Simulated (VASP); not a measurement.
# InP (Imm2) in VASP: a series of runs, part 2 of 2

VASP 6.6.1. The steps go on from the part before.

## 3. Single point, r2SCAN (strain +0.0025 x Voigt [0, 0, 0, 0, 0, 1])

The input, POSCAR:

```
InP
1.0
    0.0036631250      2.9305000000      2.9305000000
    2.9305000000      0.0036631250      2.9305000000
    2.9341631250      2.9341631250      0.0000000000
In P
1 1
Direct
    0.0000000000      0.0000000000      0.0000000000
    0.7500000000      0.7500000000      0.7500000000
```

The input, INCAR.step1:

```
PREC = Accurate ; ENCUT = 520
ISMEAR = 0 ; SIGMA = 0.05
LREAL = F ; LASPH = T
NELM = 100 ; NBANDS = 16
GGA = PE ; ALGO = Normal
EDIFF = 1E-4 ; LWAVE = T
LCHARG = F
```

The input, INCAR.step2:

```
PREC = Accurate ; ENCUT = 520
EDIFF = 1E-6 ; ISMEAR = 0
SIGMA = 0.05 ; LREAL = F
LASPH = T ; NELM = 100
ALGO = Normal ; ISIF = 2
LWAVE = F ; LCHARG = F
METAGGA = R2SCAN ; LMIXTAU = T
NBANDS = 16 ; ISTART = 1
```

The input, KPOINTS:

```
Automatic mesh
0
Gamma
  8 8 8
```

Potentials or basis: VASP PAW PBE potentials, release 64 (In_d, P).

Launch:

```console
$ cat potpaw_PBE.64/In_d/POTCAR potpaw_PBE.64/P/POTCAR > POTCAR
$ cp INCAR.step1 INCAR
$ mpirun -np 1 vasp_std > vasp.out
$ cp INCAR.step2 INCAR
$ mpirun -np 1 vasp_std > vasp.out
```

OUTCAR:

```text
PREC = Accurate
   ENCUT = 520
   EDIFF = 1E-6
   ISMEAR = 0
   LREAL = F
   LASPH = T
   NELM = 100
   ISIF = 2
   METAGGA = R2SCAN
   ISTART = 1

 ion  position               nearest neighbor table
   1  0.000  0.000  0.000-   2 2.54   2 2.54   2 2.54   2 2.54
   2  0.750  0.750  0.750-   1 2.54   1 2.54   1 2.54   1 2.54

  LATTYP: Found a body centered orthorhombic cell.
 ALAT       =     4.1391724035
 B/A-ratio  =     1.0025031289
 C/A-ratio  =     1.4159835418

  Lattice vectors:

 A1 = (   2.9305000000,   0.0036631250,  -2.9305000000)
 A2 = (  -2.9305000000,  -0.0036631250,  -2.9305000000)
 A3 = (   0.0036631250,   2.9305000000,   2.9305000000)

Analysis of symmetry for initial positions (statically):
=====================================================================
 Subroutine PRICEL returns:
 Original cell was already a primitive cell.

 Routine SETGRP: Setting up the symmetry group for a
 body centered orthorhombic supercell.

 Subroutine GETGRP returns: Found  4 space group operations
 (whereof  4 operations were pure point group operations)
 out of a pool of  8 trial point group operations.

The static configuration has the point symmetry C_2v.

Analysis of symmetry for dynamics (positions and initial velocities):
=====================================================================
 Subroutine PRICEL returns:
 Original cell was already a primitive cell.

 Routine SETGRP: Setting up the symmetry group for a
 body centered orthorhombic supercell.

 Subroutine GETGRP returns: Found  4 space group operations
 (whereof  4 operations were pure point group operations)
 out of a pool of  8 trial point group operations.

The dynamic configuration has the point symmetry C_2v.
[... 106 lines left out ...]
   ISYM   =      2    0-nonsym 1-usesym 2-fastsym
   POTIM  = 0.5000    time-step for ionic-motion
   TEBEG  =    0.0;   TEEND  =   0.0 temperature during run
   PSTRESS=    0.0 pullay stress
   NELECT =      18.0000    total number of electrons
   NUPDOWN=      -1.0000    fix difference up-down
   EMIN   =  10.00;   EMAX   =-10.00  energy-range for DOS
   EFERMI =   0.00;   METHOD = LEGACY
   ISMEAR =     0;   SIGMA  =   0.05  broadening in eV -4-tet -1-fermi 0-gaus
   EFERMI_NEDOS =   21; number of points for ismear=-14 and -15
   IALGO  =     38    algorithm
   IMIX   =      4    mixing-type and parameters
     AMIX     =   0.40;   BMIX     =  1.00
     AMIX_MAG =   1.60;   BMIX_MAG =  1.00
  volume/ion in A,a.u.               =      25.17       169.83
  Fermi-wavevector in a.u.,A,eV,Ry     =   1.162022  2.195902 18.371865  1.350294
  Thomas-Fermi vector in A             =   2.298587
   LORBIT       =      0    0 simple, 1 ext, 2 COOP (PROOUT), +10 PAW based schemes
   METAGGA = R2SCAN    functional components
   LHFCALC =     F    Hartree Fock is set to
   AEXX    =    0.0000 exact exchange contribution
   IVDW    =     0    specifies the selected vdW correction
   LEPSILON=     F    determine dielectric tensor
   LRPA    =     F    only Hartree local field effects (RPA)
 non-spin polarized calculation
 Gauss-broadening in eV      SIGMA  =   0.05
  energy-cutoff  :      520.00
  volume of cell :       50.33
 maximum number of plane-waves:      1370
   NGX = 15   NGY = 15   NGZ = 15

 number of electron      18.0000005 magnetization

 Free energy of the ion-electron system (eV)
  ---------------------------------------------------
  ext. energy  EPLUGINS =         0.00000000
  ---------------------------------------------------
  free energy    TOTEN  =       -32.29157436 eV

  energy without entropy =      -32.29157436  energy(sigma->0) =      -32.29157436

 E-fermi :   5.2379     XC(G=0):  -9.8817

 val. band max:        5.0158488573   @ k =   0.0000   0.0000   0.0000
 cond. band min:       6.1812073325   @ k =   0.0000   0.0000   0.0000
 fundamental gap:      1.1653584752
 Fermi energy:         5.2378690785

 k-point     1 :       0.0000    0.0000    0.0000
  band No.  band energies     occupation
      1      -9.6441      2.00000
      2      -9.6434      2.00000
      3      -9.6426      2.00000
      4      -9.4640      2.00000
      5      -9.4640      2.00000
      6      -6.9884      2.00000
[... 433 lines left out ...]
      3      -9.6089      2.00000
      4      -9.4748      2.00000
      5      -9.4531      2.00000
      6      -6.3234      2.00000
[... 8 lines left out ...]
     15      14.9704      0.00000
     16      15.9839      0.00000

 [... further k-points ...]
[... 5 lines left out ...]
  --------------------------------------------------------------------------------------
  -------------------------------------------------------------------------------------
  Total        0.4958105      0.4958105      0.4957326     -0.0587170      0.0000000      0.0000000
  in kB       15.7823542     15.7823542     15.7798748     -1.8690463      0.0000000      0.0000000
  external PRESSURE =      15.7815278 kB  Pullay stress =       0.0000000 kB

 VOLUME and BASIS-vectors are now :
 -----------------------------------------------------------------------------
  energy-cutoff  :      520.00
  volume of cell :       50.33
      direct lattice vectors                 reciprocal lattice vectors
     0.003663125  2.930500000  2.930500000    -0.170832889  0.170832889  0.170619348
     2.930500000  0.003663125  2.930500000     0.170832889 -0.170832889  0.170619348
     2.934163125  2.934163125  0.000000000     0.170406340  0.170406340 -0.170619348

 POSITION                                       TOTAL-FORCE (eV/Angst)
 -----------------------------------------------------------------------------------
      0.00000      0.00000      0.00000         0.000000      0.000000     -0.021275
      4.40124      4.40124      4.39575        -0.000000     -0.000000      0.021275
 -----------------------------------------------------------------------------------
    total drift:                                0.000002      0.000002     -0.000017

  FREE ENERGIE OF THE ION-ELECTRON SYSTEM (eV)
  ---------------------------------------------------
  free  energy   TOTEN  =       -32.2915743644 eV

  energy  without entropy=      -32.2915743644  energy(sigma->0) =      -32.29157436
```

OSZICAR.step1:

```text
N       E                     dE             d eps       ncg     rms          rms(c)
DAV:   1     0.112031006643E+03    0.11203E+03   -0.84087E+03  3048   0.125E+03
DAV:   2    -0.120730316853E+01   -0.11324E+03   -0.10834E+03  3408   0.300E+02
DAV:   3    -0.859931207525E+01   -0.73920E+01   -0.73569E+01  4000   0.745E+01
DAV:   4    -0.879401176964E+01   -0.19470E+00   -0.19465E+00  3928   0.132E+01
DAV:   5    -0.880309488504E+01   -0.90831E-02   -0.90829E-02  4480   0.241E+00    0.569E+00
DAV:   6    -0.840893541710E+01    0.39416E+00   -0.62087E-01  4888   0.129E+01    0.342E+00
DAV:   7    -0.837949146878E+01    0.29444E-01   -0.16312E-01  4384   0.322E+00    0.126E+00
DAV:   8    -0.837986726455E+01   -0.37580E-03   -0.15773E-02  3848   0.149E+00    0.331E-01
DAV:   9    -0.838048353836E+01   -0.61627E-03   -0.13073E-03  3936   0.386E-01    0.158E-01
DAV:  10    -0.838063398549E+01   -0.15045E-03   -0.24060E-04  3832   0.212E-01    0.937E-02
DAV:  11    -0.838071065064E+01   -0.76665E-04   -0.14330E-04  3632   0.111E-01
   1 F= -.83807107E+01 E0= -.83807107E+01  d E =-.255510E-16
```

It took 2.6 min on 1 thread of Intel Xeon Platinum 8259CL at 2.50GHz (Skylake/Cascade Lake), shared host; peak memory 0.23 GiB.

What came out:

```
Free energy            : -32.2916 eV
Pressure               : 1.6 GPa
Largest force          : 0.021 eV/Å
Band gap on the k mesh : 1.17 eV, direct
```

Forces on the atoms (eV/Å):
```
In   0.000  0.000 -0.021
P    0.000  0.000  0.021
```

Caveat: the cell differs from its parent crystal (strain +0.0025 x Voigt [0, 0, 0, 0, 0, 1]); the PAW data sets were made with another functional, which shifts forces and pressure a little; spin-orbit coupling is left out, which moves the levels of the heavy elements.
